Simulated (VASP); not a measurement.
# La (Pm-3m) in VASP: single point with LDA

Aim: the single point of La with LDA.

All numbers are computed with VASP 6.6.1; they aren't measurements. Logs are shortened: lines on timing, memory, paths and dates and some standing lists are left out, and cuts for length are marked.

### 1 The cell of the first run

Symmetry: Pm-3m, No. 221, cubic system. Conventional cell: a = 3.176 Å, b = 3.176 Å, c = 3.176 Å, α = 90.00°, β = 90.00°, γ = 90.00°. La (site symmetry m-3m) has 6 La at 3.18 Å within 4.2 Å.

This isn't the form of La at room conditions, which is double hcp.

### 2 Single point, LDA (32.03 Å³/atom)

INCAR

```
ALGO     = Normal         # electronic algorithm
EDIFF    = 1E-6           # SCF threshold, eV
ENCUT    = 500            # plane-wave cutoff, eV
GGA_COMPAT= False        
ISIF     = 2              # what is computed and relaxed
ISMEAR   = -1             # smearing method
LASPH    = True           # aspherical terms in the spheres
LCHARG   = False          # write CHGCAR
LMAXMIX  = 6              # l up to which the mixer works
LREAL    = False          # projectors in reciprocal space
LWAVE    = False          # write WAVECAR
NBANDS   = 12             # bands
NELM     = 200            # most SCF steps
PREC     = Accurate       # precision mode
SIGMA    = 0.05           # smearing width, eV
```

KPOINTS

```
k-points
0
Gamma
  13 13 13
```

POSCAR

```
La
1.0
    3.1759406343      0.0000000000      0.0000000000
    0.0000000000      3.1759406343      0.0000000000
    0.0000000000      0.0000000000      3.1759406343
La
1
Direct
    0.0000000000      0.0000000000      0.0000000000
```

Potentials or basis: VASP PAW LDA potentials, release 64 (La).

Run with:

```bash
$ cat potpaw_LDA.64/La/POTCAR > POTCAR
$ mpirun -np 1 vasp_std > vasp.out
```

OUTCAR:

```text
EDIFF = 1E-6
   ENCUT = 500
   ISIF = 2
   ISMEAR = -1
   LASPH = True
   LREAL = False
   NELM = 200
   PREC = Accurate

 ion  position               nearest neighbor table
   1  0.000  0.000  0.000-

  LATTYP: Found a simple cubic cell.
 ALAT       =     3.1759406343

  Lattice vectors:

 A1 = (   3.1759406343,   0.0000000000,   0.0000000000)
 A2 = (   0.0000000000,   3.1759406343,   0.0000000000)
 A3 = (   0.0000000000,   0.0000000000,   3.1759406343)

Analysis of symmetry for initial positions (statically):
=====================================================================
 Subroutine PRICEL returns:
 Original cell was already a primitive cell.

 Routine SETGRP: Setting up the symmetry group for a
 simple cubic supercell.

 Subroutine GETGRP returns: Found 48 space group operations
 (whereof 48 operations were pure point group operations)
 out of a pool of 48 trial point group operations.

The static configuration has the point symmetry O_h .

Analysis of symmetry for dynamics (positions and initial velocities):
=====================================================================
 Subroutine PRICEL returns:
 Original cell was already a primitive cell.

 Routine SETGRP: Setting up the symmetry group for a
 simple cubic supercell.

 Subroutine GETGRP returns: Found 48 space group operations
 (whereof 48 operations were pure point group operations)
 out of a pool of 48 trial point group operations.

The dynamic configuration has the point symmetry O_h .

 Subroutine INISYM returns: Found 48 space group operations
 (whereof 48 operations are pure point group operations),
 and found     1 'primitive' translations

----------------------------------------------------------------------------------------

                                     Primitive cell

  volume of cell :      32.0344

  direct lattice vectors                    reciprocal lattice vectors
     3.175940634  0.000000000  0.000000000     0.314867346  0.000000000  0.000000000
     0.000000000  3.175940634  0.000000000     0.000000000  0.314867346  0.000000000
     0.000000000  0.000000000  3.175940634     0.000000000  0.000000000  0.314867346

  length of vectors
     3.175940634  3.175940634  3.175940634     0.314867346  0.314867346  0.314867346

  position of ions in fractional coordinates (direct lattice)
     0.000000000  0.000000000  0.000000000

  ion indices of the primitive-cell ions
   primitive index   ion index
                 1           1

----------------------------------------------------------------------------------------

 KPOINTS: k-points

Automatic generation of k-mesh.
 Grid dimensions read from file:
 generate k-points for:   13   13   13

 Generating k-lattice:

  Cartesian coordinates                     Fractional coordinates (reciprocal lattice)
     0.024220565  0.000000000  0.000000000     0.076923077  0.000000000  0.000000000
     0.000000000  0.024220565  0.000000000     0.000000000  0.076923077  0.000000000
     0.000000000  0.000000000  0.024220565     0.000000000  0.000000000  0.076923077

  Length of vectors
     0.024220565  0.024220565  0.024220565

  Shift w.r.t. Gamma in fractional coordinates (k-lattice)
     0.000000000  0.000000000  0.000000000

 Subroutine IBZKPT returns following result:
 ===========================================

 Found     84 irreducible k-points:

 Following reciprocal coordinates:
            Coordinates               Weight
  0.000000  0.000000  0.000000      1.000000
  0.076923  0.000000  0.000000      6.000000
  0.153846  0.000000  0.000000      6.000000
  0.230769  0.000000  0.000000      6.000000
  0.307692  0.000000  0.000000      6.000000
  0.384615  0.000000  0.000000      6.000000
[... 16 lines left out ...]
  0.307692  0.307692  0.000000     12.000000
  0.384615  0.307692  0.000000     24.000000
 [... further k-points ...]
   k-points           NKPTS =     84   k-points in BZ     NKDIM =     84   number of bands    NBANDS=     12
   number of dos      NEDOS =    301   number of ions     NIONS =      1
   total plane-waves  NPLWV =  13824
   dimension x,y,z NGX =    24 NGY =   24 NGZ =   24
   dimension x,y,z NGXF=    48 NGYF=   48 NGZF=   48
   ions per type =               1
   NGX,Y,Z   is equivalent  to a cutoff of  12.56, 12.56, 12.56 a.u.
   NGXF,Y,Z  is equivalent  to a cutoff of  25.13, 25.13, 25.13 a.u.
 SYSTEM =  unknown system
   PREC   = accura    normal or accurate (medium, high low for compatibility)
   ISTART =      0    job   : 0-new  1-cont  2-samecut
   ICHARG =      2    charge: 1-file 2-atom 10-const
   ISPIN  =      1    spin polarized calculation?
   LNONCOLLINEAR =      F non collinear calculations
   LSORBIT =      F    spin-orbit coupling
   LASPH  =      T    aspherical Exc in radial PAW
   ENCUT  =  500.0 eV  36.75 Ry    6.06 a.u.   5.79  5.79  5.79*2*pi/ulx,y,z
   NELM   =    200;   NELMIN=  2; NELMDL= -5     # of ELM steps
   EDIFF  = 0.1E-05   stopping-criterion for ELM
   LREAL  =      F    real-space projection
   EDIFFG = 0.1E-04   stopping-criterion for IOM
   NSW    =      0    number of steps for IOM
   IBRION =     -1    ionic relax: 0-MD 1-quasi-New 2-CG
   NFREE  =      0    steps in history (QN), initial steepest desc. (CG)
   ISIF   =      2    stress and relaxation
   ISYM   =      2    0-nonsym 1-usesym 2-fastsym
   POTIM  = 0.5000    time-step for ionic-motion
   TEBEG  =    0.0;   TEEND  =   0.0 temperature during run
   PSTRESS=    0.0 pullay stress
   NELECT =      11.0000    total number of electrons
   NUPDOWN=      -1.0000    fix difference up-down
   EMIN   =  10.00;   EMAX   =-10.00  energy-range for DOS
   EFERMI =   0.00;   METHOD = LEGACY
   ISMEAR =    -1;   SIGMA  =   0.05  broadening in eV -4-tet -1-fermi 0-gaus
   EFERMI_NEDOS =   21; number of points for ismear=-14 and -15
   IALGO  =     38    algorithm
   IMIX   =      4    mixing-type and parameters
     AMIX     =   0.40;   BMIX     =  1.00
     AMIX_MAG =   1.60;   BMIX_MAG =  1.00
  volume/ion in A,a.u.               =      32.03       216.18
  Fermi-wavevector in a.u.,A,eV,Ry     =   1.146393  2.166368 17.880992  1.314216
  Thomas-Fermi vector in A             =   2.283077
   LORBIT       =      0    0 simple, 1 ext, 2 COOP (PROOUT), +10 PAW based schemes
   GGA     = CA    functional components
   LHFCALC =     F    Hartree Fock is set to
   AEXX    =    0.0000 exact exchange contribution
   IVDW    =     0    specifies the selected vdW correction
   LEPSILON=     F    determine dielectric tensor
   LRPA    =     F    only Hartree local field effects (RPA)
 non-spin polarized calculation
  energy-cutoff  :      500.00
  volume of cell :       32.03
 maximum number of plane-waves:       840
 NGX is ok and might be reduce to    24

 number of electron      10.9999999 magnetization

 Free energy of the ion-electron system (eV)
  ---------------------------------------------------
  ext. energy  EPLUGINS =         0.00000000
  ---------------------------------------------------
  free energy    TOTEN  =        -5.14205343 eV

  energy without entropy =       -5.12385977  energy(sigma->0) =       -5.13295660

 E-fermi :   8.9971     XC(G=0): -10.3144

 val. band max:        8.9933742734   @ k =   0.3846   0.1538   0.0000
 cond. band min:       8.9994305448   @ k =   0.3077   0.2308   0.0769
 fundamental gap:      0.0060562714
 Fermi energy:         8.9971048900

 k-point     1 :       0.0000    0.0000    0.0000
  band No.  band energies     occupation
      1     -23.9346      2.00000
      2      -6.2262      2.00000
      3      -6.2262      2.00000
      4      -6.2262      2.00000
      5       6.3278      2.00000
      6       7.6462      2.00000
      7       7.6462      2.00000
      8      11.0160      0.00000
      9      11.0160      0.00000
     10      11.0160      0.00000
     11      11.3147      0.00000
     12      11.3147      0.00000

 k-point     2 :       0.0769    0.0000    0.0000
  band No.  band energies     occupation
      1     -23.9141      2.00000
      2      -6.4185      2.00000
      3      -6.2099      2.00000
      4      -6.2099      2.00000
      5       6.4933      2.00000
      6       7.6882      2.00000
      7       7.8923      2.00000
      8      10.9929      0.00000
      9      11.0249      0.00000
     10      11.0250      0.00000
     11      11.2837      0.00000
     12      11.3198      0.00000

 k-point     3 :       0.1538    0.0000    0.0000
  band No.  band energies     occupation
      1     -23.8565      2.00000
      2      -6.9173      2.00000
      3      -6.1644      2.00000
      4      -6.1644      2.00000
      5       6.8463      2.00000
      6       7.8101      2.00000
      7       8.6683      1.99722
      8      10.9238      0.00000
      9      11.0509      0.00000
     10      11.0509      0.00000
     11      11.1843      0.00000
     12      11.3366      0.00000
[... 286 lines left out ...]
 k-point    23 :       0.3077    0.3077    0.0000
  band No.  band energies     occupation
      1     -23.4349      2.00000
      2      -7.9212      2.00000
      3      -7.8597      2.00000
      4      -5.8396      2.00000
      5       7.8052      2.00000
      6       8.8047      1.95823
      7      10.6206      0.00000
      8      10.8721      0.00000
      9      10.9606      0.00000
     10      11.2276      0.00000
     11      11.2754      0.00000
     12      11.3439      0.00000

 k-point    24 :       0.3846    0.3077    0.0000
  band No.  band energies     occupation
      1     -23.3588      2.00000
      2      -8.3476      2.00000
      3      -7.8051      2.00000
      4      -5.7826      2.00000
      5       7.3475      2.00000
      6       9.0362      0.62743
      7      10.5410      0.00000
      8      10.8253      0.00000
      9      11.0908      0.00000
     10      11.2393      0.00000
     11      11.2940      0.00000
     12      11.4175      0.00000

 [... further k-points ...]

------------------------ aborting loop because EDIFF is reached ----------------------------------------

  FORCE on cell =-STRESS in cart. coord.  units (eV):
  Direction    XX          YY          ZZ          XY          YZ          ZX
  --------------------------------------------------------------------------------------
  -------------------------------------------------------------------------------------
  Total       -0.0314206     -0.0314206     -0.0314206      0.0000000      0.0000000     -0.0000000
  in kB       -1.5714757     -1.5714757     -1.5714757      0.0000000      0.0000000     -0.0000000
  external PRESSURE =      -1.5714757 kB  Pullay stress =       0.0000000 kB

 VOLUME and BASIS-vectors are now :
 -----------------------------------------------------------------------------
  energy-cutoff  :      500.00
  volume of cell :       32.03
      direct lattice vectors                 reciprocal lattice vectors
     3.175940634  0.000000000  0.000000000     0.314867346  0.000000000  0.000000000
     0.000000000  3.175940634  0.000000000     0.000000000  0.314867346  0.000000000
     0.000000000  0.000000000  3.175940634     0.000000000  0.000000000  0.314867346

 POSITION                                       TOTAL-FORCE (eV/Angst)
 -----------------------------------------------------------------------------------
      0.00000      0.00000      0.00000         0.000000      0.000000      0.000000
 -----------------------------------------------------------------------------------
    total drift:                                0.000000      0.000000      0.000000

  FREE ENERGIE OF THE ION-ELECTRON SYSTEM (eV)
  ---------------------------------------------------
  free  energy   TOTEN  =        -5.1420534297 eV

  energy  without entropy=       -5.1238597738  energy(sigma->0) =       -5.13295660
```

Wall time 22 s (1 thread of Intel Xeon (Emerald Rapids), shared host); peak memory 0.16 GiB.

Results:

```
Free energy            : -5.1421 eV
Pressure               : -0.2 GPa
Band gap on the k mesh : zero (an odd number of electrons rules out a gap without spin polarisation)
```

Levels at points of the mesh, in eV from the Fermi level:
| k point | band 2 | band 3 | band 4 | band 5 | band 6 | band 7 | band 8 | band 9 |
| --- | --- | --- | --- | --- | --- | --- | --- | --- |
| (0.00, 0.00, 0.00) | -15.22 | -15.22 | -15.22 | -2.67 | -1.35 | -1.35 | 2.02 | 2.02 |

Caveat: spin-orbit coupling is left out, which moves the levels of the heavy elements.
